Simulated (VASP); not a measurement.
# BaHg (Pm-3m) in VASP: further runs, part 2 of 2

VASP 6.6.1.

### Step 3. Relaxation of cell and atoms, LDA

This run uses another cell than the first one, of 36.48 Å³/atom.

Contents of INCAR:

```
SYSTEM = BaHg
ALGO = Normal ; EDIFF = 1E-7
EDIFFG = -0.03 ; ENCUT = 500
GGA_COMPAT = .FALSE. ; IBRION = 2
ISIF = 3 ; ISMEAR = 1
LASPH = .TRUE. ; LCHARG = .FALSE.
LREAL = .FALSE. ; LWAVE = .FALSE.
NELM = 120 ; NELMIN = 4
NSW = 80 ; PREC = Accurate
SIGMA = 0.02
```

Contents of KPOINTS:

```
k-points
0
G
  6 6 6
  0 0 0
```

Contents of POSCAR:

```
BaHg
1.0
    4.1787600000      0.0000000000      0.0000000000
    0.0000000000      4.1787600000      0.0000000000
    0.0000000000      0.0000000000      4.1787600000
Ba Hg
1 1
Direct
    0.0000000000      0.0000000000      0.0000000000
    0.5000000000      0.5000000000      0.5000000000
```

Potentials or basis: VASP PAW LDA potentials, release 64 (Ba_sv, Hg).

Launch:

```
> cat potpaw_LDA.64/Ba_sv/POTCAR potpaw_LDA.64/Hg/POTCAR > POTCAR
> mpirun -np 1 vasp_std > vasp.out
```

OUTCAR:

```text
SYSTEM = BaHg
   EDIFF = 1E-7
   EDIFFG = -0.03
   ENCUT = 500
   IBRION = 2
   ISIF = 3
   ISMEAR = 1
   LASPH = .TRUE.
   LREAL = .FALSE.
   NELM = 120
   NELMIN = 4
   NSW = 80
   PREC = Accurate

 ion  position               nearest neighbor table
   1  0.000  0.000  0.000-   2 3.62   2 3.62   2 3.62   2 3.62   2 3.62   2 3.62   2 3.62   2 3.62

   2  0.500  0.500  0.500-   1 3.62   1 3.62   1 3.62   1 3.62   1 3.62   1 3.62   1 3.62   1 3.62

  LATTYP: Found a simple cubic cell.
 ALAT       =     4.1787600000

  Lattice vectors:

 A1 = (   4.1787600000,   0.0000000000,   0.0000000000)
 A2 = (   0.0000000000,   4.1787600000,   0.0000000000)
 A3 = (   0.0000000000,   0.0000000000,   4.1787600000)

Analysis of symmetry for initial positions (statically):
=====================================================================
 Subroutine PRICEL returns:
 Original cell was already a primitive cell.

 Routine SETGRP: Setting up the symmetry group for a
 simple cubic supercell.

 Subroutine GETGRP returns: Found 48 space group operations
 (whereof 48 operations were pure point group operations)
 out of a pool of 48 trial point group operations.

The static configuration has the point symmetry O_h .

Analysis of symmetry for dynamics (positions and initial velocities):
=====================================================================
 Subroutine PRICEL returns:
 Original cell was already a primitive cell.

 Routine SETGRP: Setting up the symmetry group for a
 simple cubic supercell.

 Subroutine GETGRP returns: Found 48 space group operations
 (whereof 48 operations were pure point group operations)
 out of a pool of 48 trial point group operations.

The dynamic configuration has the point symmetry O_h .

 Subroutine INISYM returns: Found 48 space group operations
 (whereof 48 operations are pure point group operations),
 and found     1 'primitive' translations

----------------------------------------------------------------------------------------

                                     Primitive cell

  volume of cell :      72.9697

  direct lattice vectors                    reciprocal lattice vectors
     4.178760000  0.000000000  0.000000000     0.239305440  0.000000000  0.000000000
     0.000000000  4.178760000  0.000000000     0.000000000  0.239305440  0.000000000
     0.000000000  0.000000000  4.178760000     0.000000000  0.000000000  0.239305440

  length of vectors
     4.178760000  4.178760000  4.178760000     0.239305440  0.239305440  0.239305440

  position of ions in fractional coordinates (direct lattice)
     0.000000000  0.000000000  0.000000000
     0.500000000  0.500000000  0.500000000

  ion indices of the primitive-cell ions
   primitive index   ion index
                 1           1
                 2           2

----------------------------------------------------------------------------------------

 KPOINTS: k-points

Automatic generation of k-mesh.
 Grid dimensions read from file:
 generate k-points for:    6    6    6

 Generating k-lattice:

  Cartesian coordinates                     Fractional coordinates (reciprocal lattice)
     0.039884240  0.000000000  0.000000000     0.166666667  0.000000000  0.000000000
     0.000000000  0.039884240  0.000000000     0.000000000  0.166666667  0.000000000
     0.000000000  0.000000000  0.039884240     0.000000000  0.000000000  0.166666667

  Length of vectors
     0.039884240  0.039884240  0.039884240

  Shift w.r.t. Gamma in fractional coordinates (k-lattice)
     0.000000000  0.000000000  0.000000000

 Subroutine IBZKPT returns following result:
 ===========================================

 Found     20 irreducible k-points:

 Following reciprocal coordinates:
            Coordinates               Weight
  0.000000  0.000000  0.000000      1.000000
  0.166667  0.000000  0.000000      6.000000
  0.333333  0.000000  0.000000      6.000000
  0.500000  0.000000  0.000000      3.000000
  0.166667  0.166667  0.000000     12.000000
  0.333333  0.166667  0.000000     24.000000
[... 12 lines left out ...]
  0.500000  0.500000  0.333333      6.000000
  0.500000  0.500000  0.500000      1.000000
   k-points           NKPTS =     20   k-points in BZ     NKDIM =     20   number of bands    NBANDS=     15
   number of dos      NEDOS =    301   number of ions     NIONS =      2
   total plane-waves  NPLWV =  27000
   dimension x,y,z NGX =    30 NGY =   30 NGZ =   30
   dimension x,y,z NGXF=    60 NGYF=   60 NGZF=   60
   ions per type =               1   1
   NGX,Y,Z   is equivalent  to a cutoff of  11.94, 11.94, 11.94 a.u.
   NGXF,Y,Z  is equivalent  to a cutoff of  23.87, 23.87, 23.87 a.u.
 SYSTEM =  BaHg
   PREC   = accura    normal or accurate (medium, high low for compatibility)
   ISTART =      0    job   : 0-new  1-cont  2-samecut
   ICHARG =      2    charge: 1-file 2-atom 10-const
   ISPIN  =      1    spin polarized calculation?
   LNONCOLLINEAR =      F non collinear calculations
   LSORBIT =      F    spin-orbit coupling
   LASPH  =      T    aspherical Exc in radial PAW
   ENCUT  =  500.0 eV  36.75 Ry    6.06 a.u.   7.62  7.62  7.62*2*pi/ulx,y,z
   NELM   =    120;   NELMIN=  4; NELMDL= -5     # of ELM steps
   EDIFF  = 0.1E-06   stopping-criterion for ELM
   LREAL  =      F    real-space projection
   EDIFFG = -.3E-01   stopping-criterion for IOM
   NSW    =     80    number of steps for IOM
   IBRION =      2    ionic relax: 0-MD 1-quasi-New 2-CG
   NFREE  =      1    steps in history (QN), initial steepest desc. (CG)
   ISIF   =      3    stress and relaxation
   ISYM   =      2    0-nonsym 1-usesym 2-fastsym
   POTIM  = 0.5000    time-step for ionic-motion
   TEBEG  =    0.0;   TEEND  =   0.0 temperature during run
   PSTRESS=    0.0 pullay stress
   NELECT =      22.0000    total number of electrons
   NUPDOWN=      -1.0000    fix difference up-down
   EMIN   =  10.00;   EMAX   =-10.00  energy-range for DOS
   EFERMI =   0.00;   METHOD = LEGACY
   ISMEAR =     1;   SIGMA  =   0.02  broadening in eV -4-tet -1-fermi 0-gaus
   EFERMI_NEDOS =   21; number of points for ismear=-14 and -15
   IALGO  =     38    algorithm
   IMIX   =      4    mixing-type and parameters
     AMIX     =   0.40;   BMIX     =  1.00
     AMIX_MAG =   1.60;   BMIX_MAG =  1.00
  volume/ion in A,a.u.               =      36.48       246.21
  Fermi-wavevector in a.u.,A,eV,Ry     =   1.097745  2.074438 16.395632  1.205045
  Thomas-Fermi vector in A             =   2.234111
   LORBIT       =      0    0 simple, 1 ext, 2 COOP (PROOUT), +10 PAW based schemes
   GGA     = CA    functional components
   LHFCALC =     F    Hartree Fock is set to
   AEXX    =    0.0000 exact exchange contribution
   IVDW    =     0    specifies the selected vdW correction
   LEPSILON=     F    determine dielectric tensor
   LRPA    =     F    only Hartree local field effects (RPA)
 conjugate gradient relaxation of ions
 non-spin polarized calculation
 Methfessel and Paxton  Order N= 1 SIGMA  =   0.02
  energy-cutoff  :      500.00
  volume of cell :       72.97
 maximum number of plane-waves:      1870
   NGX = 15   NGY = 15   NGZ = 15

--------------------------------------- Ionic step        1  -------------------------------------------

 number of electron      22.0000000 magnetization

 Free energy of the ion-electron system (eV)
  ---------------------------------------------------
  ext. energy  EPLUGINS =         0.00000000
  ---------------------------------------------------
  free energy    TOTEN  =        -4.34567526 eV

  energy without entropy =       -4.34545877  energy(sigma->0) =       -4.34560310

------------------------ aborting loop because EDIFF is reached ----------------------------------------

  FORCE on cell =-STRESS in cart. coord.  units (eV):
  Direction    XX          YY          ZZ          XY          YZ          ZX
  --------------------------------------------------------------------------------------
  -------------------------------------------------------------------------------------
  Total       -1.1050265     -1.1050265     -1.1050265     -0.0000000      0.0000000     -0.0000000
  in kB      -24.2628034    -24.2628034    -24.2628034     -0.0000000      0.0000000     -0.0000000
  external PRESSURE =     -24.2628034 kB  Pullay stress =       0.0000000 kB
[... 57 lines left out ...]
  energy  without entropy=       -4.3963130681  energy(sigma->0) =       -4.39644941

--------------------------------------- Ionic step        3  -------------------------------------------

 number of electron      22.0000001 magnetization

 Free energy of the ion-electron system (eV)
  ---------------------------------------------------
  ext. energy  EPLUGINS =         0.00000000
  ---------------------------------------------------
  free energy    TOTEN  =        -4.39695960 eV

  energy without entropy =       -4.39675115  energy(sigma->0) =       -4.39689012

 E-fermi :   2.8309     XC(G=0):  -9.7403

 val. band max:        2.8265198807   @ k =   0.5000   0.5000   0.1667
 cond. band min:       2.8516350516   @ k =   0.5000   0.5000   0.3333
 fundamental gap:      0.0251151709
 Fermi energy:         2.8309105246

 k-point     1 :       0.0000    0.0000    0.0000
  band No.  band energies     occupation
      1     -25.3861      2.00000
      2     -10.3836      2.00000
      3     -10.3836      2.00000
      4     -10.3836      2.00000
      5      -4.5646      2.00000
      6      -4.5646      2.00000
      7      -4.2840      2.00000
      8      -4.2840      2.00000
      9      -4.2840      2.00000
     10      -3.5822      2.00000
     11       3.6214      0.00000
     12       3.6214      0.00000
     13       7.0218      0.00000
     14       7.0218      0.00000
     15       7.0218      0.00000
[... 369 lines left out ...]
  FREE ENERGIE OF THE ION-ELECTRON SYSTEM (eV)
  ---------------------------------------------------
  free  energy   TOTEN  =        -4.3969596003 eV

  energy  without entropy=       -4.3967511547  energy(sigma->0) =       -4.39689012

 reached required accuracy - stopping structural energy minimisation
```

OSZICAR:

```text
N       E                     dE             d eps       ncg     rms          rms(c)
DAV:   1     0.150682456921E+03    0.15068E+03   -0.10167E+04   600   0.128E+03
DAV:   2     0.185700875183E+01   -0.14883E+03   -0.14459E+03   733   0.290E+02
DAV:   3    -0.447726963313E+01   -0.63343E+01   -0.63181E+01   850   0.608E+01
[... 27 lines left out ...]
DAV:   4    -0.439694656416E+01    0.16171E-03   -0.10437E-03   872   0.170E-01    0.376E-02
DAV:   5    -0.439696004900E+01   -0.13485E-04   -0.95568E-05   712   0.706E-02    0.267E-02
DAV:   6    -0.439695979361E+01    0.25539E-06   -0.89818E-06   691   0.293E-02    0.348E-03
DAV:   7    -0.439695959695E+01    0.19666E-06   -0.11817E-06   649   0.750E-03    0.160E-03
DAV:   8    -0.439695960031E+01   -0.33563E-08   -0.58983E-08   328   0.200E-03
   3 F= -.43969596E+01 E0= -.43968901E+01  d E =-.512843E-01
```

Wall time 54 s (1 thread of Intel Xeon 8259CL, shared host); peak memory 0.17 GiB.

Results:

```
Free energy                           : -4.3970 eV
Relaxed volume                        : 33.38 Å³/atom
Relaxed cell                          : a = 4.057 Å, b = 4.057 Å, c = 4.057 Å, α = 90.00°, β = 90.00°, γ = 90.00°
Space group after relaxing (to 0.1 Å) : Pm-3m (No. 221)
Energy gained by relaxing             : 25.6 meV/atom
Ionic steps                           : 3
Pressure after relaxing               : 0.0 GPa
Band gap on the k mesh                : zero (bands 11 and 12 overlap by 2.32 eV)
```

The path:
```csv
step,energy change (eV),largest force (eV/Å),pressure (GPa),volume (Å³)
1,0.0000,0.0000,-2.43,72.97
2,-0.0508,0.0000,-0.26,67.29
3,-0.0513,0.0000,-0.01,66.77
```

Final structure:
```xyz
2
Lattice="4.0569 0.0000 0.0000 0.0000 4.0569 0.0000 0.0000 0.0000 4.0569" Properties=species:S:1:pos:R:3 pbc="T T T"
Ba    0.0000    0.0000    0.0000
Hg    2.0284    2.0284    2.0284
```

Caveat: spin-orbit coupling is left out, which moves the levels of the heavy elements.

The gap in the log of VASP goes by the Fermi energy; the results here count the filled bands.